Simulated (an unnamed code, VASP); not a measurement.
**Ge2SbO3 in VASP and in the unnamed code**

```
Ge Sb O
1.0
     6.45491    0.00000    0.00000
    -3.22745    5.59011    0.00000
     0.00000    0.00000    2.88313
Ge Sb O
2 1 3
Direct
  0.33333 0.66667 0.50000
  0.66667 0.33333 0.50000
  0.00000 0.00000 0.50000
  0.50000 0.00000 0.50000
  0.00000 0.50000 0.50000
  0.50000 0.50000 0.50000
```

Alike in both runs: task relaxation of cell and atoms; functional PBE; k mesh 3 × 3 × 6; occupations gaussian, width 0.1 eV; no spin polarisation.

```csv
,VASP,unnamed code
version,VASP 6.6.1,unnamed code
potentials or method,"VASP PAW PBE potentials, release 64 (Ge_d, Sb, O)","scalar-relativistic, plane waves, PAW"
plane-wave cutoff (eV),600,420
valence electrons in the cell,51,61
```

The unnamed code gave:

```
gap on the k mesh at the Fermi level, each at its own relaxed structure (eV)  : none
relaxed volume (Å³/atom)                                                      : 18.18
relaxed length of the cell vector where the two differ most in proportion (Å) : 3.037
```

**Question.** Estimate VASP's values.

**Answer.** gap on the k mesh at the Fermi level, each at its own relaxed structure (eV): none; relaxed volume (Å³/atom): 18.20; relaxed length of the cell vector where the two differ most in proportion (Å): 3.043.

A gap of «none» marks a metal or a gap that the smearing closes. VASP's potentials hold 51 valence electrons a cell and the unnamed code's 61, so a difference there can come from the potentials and not from the codes.

The k mesh is coarse, so the values compare programs but aren't converged. Neither program's run includes spin-orbit coupling.

Cost of the runs:

|  | VASP | unnamed code |
| --- | --- | --- |
| wall time | not given | 13 s |
| run on | 1 core | 1 thread |
| processor | virtual AMD Turin | Intel Xeon 6975P-C (Granite Rapids) |
| launch command | `mpirun -np 1 vasp_std > vasp.out` | `dft run input.yaml --threads 1 --pin off --max-ram 2560MiB --backend cpu --events-out ev --progress --plain --runs-dir out` |

Each time is that of a single run on a host shared with other jobs, which can slow it. The unnamed code's time covers its whole relaxation, of 5 steps. The unnamed code was a development build.
